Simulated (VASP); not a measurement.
# Rb3Ag (R-3c) in VASP: single point with PBE

Aim: the single point of Rb3Ag with PBE.

Program: VASP 6.6.1. These are calculated values, not measurements. Logs are shortened: lines on timing, memory, paths and dates and some standing lists are left out, and cuts for length are marked.

## (1) The cell of the first run

Symmetry: R-3c, No. 167, trigonal system. Conventional cell: a = 8.682 Å, b = 8.682 Å, c = 21.916 Å, α = 90.00°, β = 90.00°, γ = 120.00°. Within 4.2 Å of Rb (site symmetry 2) lie 2 Ag at 3.16 Å. Within 4.2 Å of Ag (site symmetry -3) lie 6 Rb at 3.16 Å.

## (2) Single point, PBE

INCAR

```
PREC     = Accurate       # precision mode
ENCUT    = 500            # plane-wave cutoff, eV
EDIFF    = 1E-6           # SCF threshold, eV
ISMEAR   = 0              # smearing method
SIGMA    = 0.1            # smearing width, eV
LREAL    = False          # projectors in reciprocal space
LASPH    = True           # aspherical terms in the spheres
NELM     = 120            # most SCF steps
ALGO     = Normal         # electronic algorithm
ISIF     = 2              # what is computed and relaxed
LWAVE    = False          # write WAVECAR
LCHARG   = False          # write CHGCAR
GGA      = PE             # functional
NBANDS   = 48             # bands
GGA_COMPAT= False
```

KPOINTS

```
regular mesh
0
Gamma
  3 3 3
```

POSCAR

```
Rb3Ag
1.0
    4.3409760550      2.5062636938      7.3053584122
   -4.3409760550      2.5062636938      7.3053584122
    0.0000000000     -5.0125273877      7.3053584122
Rb Ag
6 2
Direct
    0.1775000000      0.3225000000      0.7500000000
    0.7500000000      0.1775000000      0.3225000000
    0.3225000000      0.7500000000      0.1775000000
    0.8225000000      0.6775000000      0.2500000000
    0.2500000000      0.8225000000      0.6775000000
    0.6775000000      0.2500000000      0.8225000000
    0.5000000000      0.5000000000      0.5000000000
    0.0000000000      0.0000000000      0.0000000000
```

Potentials or basis: VASP PAW PBE potentials, release 64 (Rb_sv, Ag).

Command:

```console
cat potpaw_PBE.64/Rb_sv/POTCAR potpaw_PBE.64/Ag/POTCAR > POTCAR
mpirun -np 1 vasp_std > vasp.out
```

OUTCAR:

```text
PREC = Accurate
   ENCUT = 500
   EDIFF = 1E-6
   ISMEAR = 0
   LREAL = False
   LASPH = True
   NELM = 120
   ISIF = 2
   GGA = PE

 ion  position               nearest neighbor table
   1  0.178  0.322  0.750-   7 3.16   8 3.16   5 4.47   6 4.47   5 4.47   6 4.47   2 4.48   3 4.48
                             2 4.48   3 4.48   4 5.40   4 5.40
   2  0.750  0.178  0.322-   8 3.16   7 3.16   6 4.47   6 4.47   4 4.47   4 4.47   1 4.48   1 4.48
                             3 4.48   3 4.48   5 5.40   5 5.40
   3  0.322  0.750  0.178-   7 3.16   8 3.16   5 4.47   5 4.47   4 4.47   4 4.47   1 4.48   1 4.48
                             2 4.48   2 4.48   6 5.40   6 5.40
   4  0.822  0.678  0.250-   7 3.16   8 3.16   3 4.47   2 4.47   2 4.47   3 4.47   6 4.48   5 4.48
                             6 4.48   5 4.48   1 5.40   1 5.40
   5  0.250  0.822  0.678-   8 3.16   7 3.16   3 4.47   3 4.47   1 4.47   1 4.47   4 4.48   4 4.48
                             6 4.48   6 4.48   2 5.40   2 5.40
   6  0.678  0.250  0.822-   7 3.16   8 3.16   2 4.47   2 4.47   1 4.47   1 4.47   4 4.48   4 4.48
                             5 4.48   5 4.48   3 5.40   3 5.40
   7  0.500  0.500  0.500-   1 3.16   4 3.16   3 3.16   6 3.16   5 3.16   2 3.16
   8  0.000  0.000  0.000-   1 3.16   4 3.16   2 3.16   5 3.16   3 3.16   6 3.16

  LATTYP: Found a trigonal (rhomboedric) cell.
 ALAT       =     8.8596666045
 COS(alpha) =     0.5198576460

  Lattice vectors:

 A1 = (   4.3409760550,   2.5062636938,   7.3053584122)
 A2 = (  -4.3409760550,   2.5062636938,   7.3053584122)
 A3 = (   0.0000000000,  -5.0125273877,   7.3053584122)

Analysis of symmetry for initial positions (statically):
=====================================================================
 Subroutine PRICEL returns:
 Original cell was already a primitive cell.

 Routine SETGRP: Setting up the symmetry group for a
 trigonal (rhombohedral) supercell.

 Subroutine GETGRP returns: Found 12 space group operations
 (whereof  6 operations were pure point group operations)
 out of a pool of 12 trial point group operations.

The static configuration has the point symmetry S_6 .
 The point group associated with its full space group is D_3d.

Analysis of symmetry for dynamics (positions and initial velocities):
=====================================================================
 Subroutine PRICEL returns:
 Original cell was already a primitive cell.

 Routine SETGRP: Setting up the symmetry group for a
 trigonal (rhombohedral) supercell.

 Subroutine GETGRP returns: Found 12 space group operations
 (whereof  6 operations were pure point group operations)
 out of a pool of 12 trial point group operations.

The dynamic configuration has the point symmetry S_6 .
 The point group associated with its full space group is D_3d.

 Subroutine INISYM returns: Found 12 space group operations
 (whereof  6 operations are pure point group operations),
 and found     1 'primitive' translations

----------------------------------------------------------------------------------------

                                     Primitive cell

  volume of cell :     476.8776

  direct lattice vectors                    reciprocal lattice vectors
     4.340976055  2.506263694  7.305358412     0.115181469  0.066500052  0.045628608
    -4.340976055  2.506263694  7.305358412    -0.115181469  0.066500052  0.045628608
     0.000000000 -5.012527388  7.305358412     0.000000000 -0.133000105  0.045628608

  length of vectors
     8.859666605  8.859666605  8.859666605     0.140609380  0.140609380  0.140609380

  position of ions in fractional coordinates (direct lattice)
     0.177500000  0.322500000  0.750000000
     0.750000000  0.177500000  0.322500000
     0.322500000  0.750000000  0.177500000
     0.822500000  0.677500000  0.250000000
     0.250000000  0.822500000  0.677500000
     0.677500000  0.250000000  0.822500000
     0.500000000  0.500000000  0.500000000
     0.000000000  0.000000000  0.000000000

  ion indices of the primitive-cell ions
   primitive index   ion index
                 1           1
                 2           2
                 3           3
                 4           4
                 5           5
                 6           6
                 7           7
                 8           8

----------------------------------------------------------------------------------------

 KPOINTS: regular mesh

Automatic generation of k-mesh.
 Grid dimensions read from file:
 generate k-points for:    3    3    3

 Generating k-lattice:

  Cartesian coordinates                     Fractional coordinates (reciprocal lattice)
     0.038393823  0.022166684  0.015209536     0.333333333  0.000000000 -0.000000000
    -0.038393823  0.022166684  0.015209536     0.000000000  0.333333333 -0.000000000
     0.000000000 -0.044333368  0.015209536     0.000000000  0.000000000  0.333333333

  Length of vectors
     0.046869793  0.046869793  0.046869793

  Shift w.r.t. Gamma in fractional coordinates (k-lattice)
     0.000000000  0.000000000  0.000000000

 Subroutine IBZKPT returns following result:
 ===========================================

 Found      6 irreducible k-points:

 Following reciprocal coordinates:
            Coordinates               Weight
  0.000000  0.000000  0.000000      1.000000
  0.333333  0.000000 -0.000000      6.000000
  0.333333  0.333333 -0.000000      6.000000
 -0.333333  0.333333  0.000000      6.000000
  0.333333  0.333333  0.333333      2.000000
 -0.333333  0.333333  0.333333      6.000000
   k-points           NKPTS =      6   k-points in BZ     NKDIM =      6   number of bands    NBANDS=     48
   number of dos      NEDOS =    301   number of ions     NIONS =      8
   total plane-waves  NPLWV = 343000
   dimension x,y,z NGX =    70 NGY =   70 NGZ =   70
   dimension x,y,z NGXF=   140 NGYF=  140 NGZF=  140
   ions per type =               6   2
   NGX,Y,Z   is equivalent  to a cutoff of  13.14, 13.14, 13.14 a.u.
   NGXF,Y,Z  is equivalent  to a cutoff of  26.27, 26.27, 26.27 a.u.
 SYSTEM =  unknown system
   PREC   = accura    normal or accurate (medium, high low for compatibility)
   ISTART =      0    job   : 0-new  1-cont  2-samecut
   ICHARG =      2    charge: 1-file 2-atom 10-const
   ISPIN  =      1    spin polarized calculation?
   LNONCOLLINEAR =      F non collinear calculations
   LSORBIT =      F    spin-orbit coupling
   LASPH  =      T    aspherical Exc in radial PAW
   ENCUT  =  500.0 eV  36.75 Ry    6.06 a.u.  16.15 16.15 16.15*2*pi/ulx,y,z
   NELM   =    120;   NELMIN=  2; NELMDL= -5     # of ELM steps
   EDIFF  = 0.1E-05   stopping-criterion for ELM
   LREAL  =      F    real-space projection
[... 7 lines left out ...]
   TEBEG  =    0.0;   TEEND  =   0.0 temperature during run
   PSTRESS=    0.0 pullay stress
   NELECT =      76.0000    total number of electrons
   NUPDOWN=      -1.0000    fix difference up-down
   EMIN   =  10.00;   EMAX   =-10.00  energy-range for DOS
   EFERMI =   0.00;   METHOD = LEGACY
   ISMEAR =     0;   SIGMA  =   0.10  broadening in eV -4-tet -1-fermi 0-gaus
   EFERMI_NEDOS =   21; number of points for ismear=-14 and -15
   IALGO  =     38    algorithm
   IMIX   =      4    mixing-type and parameters
     AMIX     =   0.40;   BMIX     =  1.00
     AMIX_MAG =   1.60;   BMIX_MAG =  1.00
  volume/ion in A,a.u.               =      59.61       402.27
  Fermi-wavevector in a.u.,A,eV,Ry     =   0.887586  1.677294 10.718788  0.787809
  Thomas-Fermi vector in A             =   2.008904
   LORBIT       =      0    0 simple, 1 ext, 2 COOP (PROOUT), +10 PAW based schemes
   GGA     = PE    functional components
   LHFCALC =     F    Hartree Fock is set to
   AEXX    =    0.0000 exact exchange contribution
   IVDW    =     0    specifies the selected vdW correction
   LEPSILON=     F    determine dielectric tensor
   LRPA    =     F    only Hartree local field effects (RPA)
 non-spin polarized calculation
 Gauss-broadening in eV      SIGMA  =   0.10
  energy-cutoff  :      500.00
  volume of cell :      476.88
 maximum number of plane-waves:     12126
 NGX is ok and might be reduce to    70
   NGX = 33   NGY = 33   NGZ = 33

 number of electron      76.0000006 magnetization

 Free energy of the ion-electron system (eV)
  ---------------------------------------------------
  ext. energy  EPLUGINS =         0.00000000
  ---------------------------------------------------
  free energy    TOTEN  =        -8.98131403 eV

  energy without entropy =       -8.94407195  energy(sigma->0) =       -8.96269299

 E-fermi :   0.9037     XC(G=0):  -6.3142

 val. band max:        0.8221554573   @ k =   0.3333   0.3333  -0.0000
 cond. band min:       0.9144281955   @ k =   0.3333   0.3333   0.3333
 fundamental gap:      0.0922727382
 Fermi energy:         0.9037264000

 k-point     1 :       0.0000    0.0000    0.0000
  band No.  band energies     occupation
      1     -27.5970      2.00000
      2     -27.5812      2.00000
      3     -27.5812      2.00000
      4     -27.5812      2.00000
      5     -27.5752      2.00000
      6     -27.5752      2.00000
[... 40 lines left out ...]
     47       2.6880      0.00000
     48       2.6880      0.00000

 k-point     2 :       0.3333    0.0000   -0.0000
  band No.  band energies     occupation
      1     -27.5931      2.00000
      2     -27.5852      2.00000
      3     -27.5797      2.00000
      4     -27.5797      2.00000
      5     -27.5767      2.00000
      6     -27.5767      2.00000
[... 40 lines left out ...]
     47       2.9713      0.00000
     48       3.0977      0.00000

 k-point     3 :       0.3333    0.3333   -0.0000
  band No.  band energies     occupation
      1     -27.5921      2.00000
      2     -27.5818      2.00000
      3     -27.5814      2.00000
      4     -27.5814      2.00000
      5     -27.5793      2.00000
      6     -27.5751      2.00000
[... 40 lines left out ...]
     47       2.9509      0.00000
     48       3.1646      0.00000

 k-point     4 :      -0.3333    0.3333    0.0000
  band No.  band energies     occupation
      1     -27.5880      2.00000
      2     -27.5874      2.00000
      3     -27.5816      2.00000
      4     -27.5799      2.00000
      5     -27.5777      2.00000
      6     -27.5766      2.00000
[... 40 lines left out ...]
     47       3.0591      0.00000
     48       3.1578      0.00000

 k-point     5 :       0.3333    0.3333    0.3333
  band No.  band energies     occupation
      1     -27.5931      2.00000
      2     -27.5852      2.00000
      3     -27.5797      2.00000
      4     -27.5797      2.00000
      5     -27.5767      2.00000
      6     -27.5767      2.00000
[... 40 lines left out ...]
     47       3.0005      0.00000
     48       3.0738      0.00000

 k-point     6 :      -0.3333    0.3333    0.3333
  band No.  band energies     occupation
      1     -27.5880      2.00000
      2     -27.5874      2.00000
      3     -27.5816      2.00000
      4     -27.5799      2.00000
      5     -27.5777      2.00000
      6     -27.5766      2.00000
[... 40 lines left out ...]
     47       2.8900      0.00000
     48       3.2617      0.00000

------------------------ aborting loop because EDIFF is reached ----------------------------------------

  FORCE on cell =-STRESS in cart. coord.  units (eV):
  Direction    XX          YY          ZZ          XY          YZ          ZX
  --------------------------------------------------------------------------------------
  -------------------------------------------------------------------------------------
  Total        7.5158014      7.5158014      7.6568864      0.0000000     -0.0000000      0.0000000
  in kB       25.2510212     25.2510212     25.7250279      0.0000000     -0.0000000      0.0000000
  external PRESSURE =      25.4090234 kB  Pullay stress =       0.0000000 kB

 VOLUME and BASIS-vectors are now :
 -----------------------------------------------------------------------------
  energy-cutoff  :      500.00
  volume of cell :      476.88
      direct lattice vectors                 reciprocal lattice vectors
     4.340976055  2.506263694  7.305358412     0.115181469  0.066500052  0.045628608
    -4.340976055  2.506263694  7.305358412    -0.115181469  0.066500052  0.045628608
     0.000000000 -5.012527388  7.305358412     0.000000000 -0.133000105  0.045628608

 POSITION                                       TOTAL-FORCE (eV/Angst)
 -----------------------------------------------------------------------------------
     -0.62944     -2.50626      9.13170        -0.309787      0.000000     -0.000000
      2.48521      0.70802      9.13170         0.154894     -0.268284      0.000000
     -1.85577      1.79824      9.13170         0.154894      0.268284      0.000000
      0.62944      2.50626     12.78438         0.309787      0.000000     -0.000000
     -2.48521     -0.70802     12.78438        -0.154894      0.268284      0.000000
      1.85577     -1.79824     12.78438        -0.154894     -0.268284      0.000000
      0.00000     -0.00000     10.95804         0.000000      0.000000      0.000000
      0.00000      0.00000      0.00000         0.000000      0.000000      0.000000
 -----------------------------------------------------------------------------------
    total drift:                                0.000000      0.000000      0.000000

  FREE ENERGIE OF THE ION-ELECTRON SYSTEM (eV)
  ---------------------------------------------------
  free  energy   TOTEN  =        -8.9813140281 eV

  energy  without entropy=       -8.9440719501  energy(sigma->0) =       -8.96269299
```

It took 3.8 min on 1 thread of Intel Xeon (Emerald Rapids), shared host; peak memory 0.72 GiB.

Results:

* Free energy: -8.9813 eV
* Pressure: 2.5 GPa
* Largest force: 0.310 eV/Å
* Band gap on the k mesh: zero (bands 38 and 39 overlap by 0.12 eV)

Forces on the atoms (eV/Å):
```
Rb  -0.310  0.000  0.000
Rb   0.155 -0.268  0.000
Rb   0.155  0.268  0.000
Rb   0.310  0.000  0.000
Rb  -0.155  0.268  0.000
Rb  -0.155 -0.268  0.000
Ag   0.000  0.000  0.000
Ag   0.000  0.000  0.000
```

The gap in the log of VASP goes by the Fermi energy; the results here count the filled bands.